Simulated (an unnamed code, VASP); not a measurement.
## HfO2 in VASP and in the unnamed code

```
Hf O
1.0
     5.05576    0.00000   -0.01548
     0.00000    5.10549    0.00000
    -0.86399    0.00000    5.17132
Hf O
4 8
Direct
  0.27575 0.04289 0.20837
  0.72425 0.54289 0.29163
  0.72425 0.95711 0.79163
  0.27575 0.45711 0.70837
  0.44917 0.75721 0.47663
  0.55083 0.25721 0.02337
  0.55083 0.24279 0.52337
  0.44917 0.74279 0.97663
  0.06713 0.32861 0.34847
  0.93287 0.82861 0.15153
  0.93287 0.67139 0.65153
  0.06713 0.17139 0.84847
```

Alike in both runs: task single point; functional PBE; k mesh 4 × 4 × 4; no spin polarisation.

|  | VASP | unnamed code |
| --- | --- | --- |
| version | VASP 6.6.1 | unnamed code |
| potentials or method | VASP PAW PBE potentials, release 64 (Hf_pv, O) | plane waves, PAW |
| plane-wave cutoff (eV) | 520 | 420 |
| occupations | gaussian, width 0.01 eV | fixed |
| valence electrons in the cell | 88 | 152 |

```tsv
	VASP	unnamed code	unnamed code less VASP
gap on the k mesh at the Fermi level (eV)	4.21	4.24	+0.036
pressure (GPa)	12.9	16.4	+3.42
traceless stress, the component that is largest in VASP (GPa)	0.77	0.98	+0.212
rms of the force components (eV/Å)	0.153	0.186	+0.0328
```

Atom by atom the forces differ by 0.036 eV/Å (rms over components). VASP's potentials hold 88 valence electrons a cell and the unnamed code's 152, so a difference there can come from the potentials and not from the codes.

Spin-orbit coupling is off throughout.

Time and hardware:

- unnamed code: 14 s of wall time on 2 threads of an Arm Neoverse V1, started by `dft run input.yaml --threads 2 --pin off --max-ram 3686MiB --backend cpu --events-out ev --progress --plain --runs-dir out`.

Each time is that of a single run on a host shared with other jobs, which can slow it. A time includes anything else that the run computed. The unnamed code was a development build.
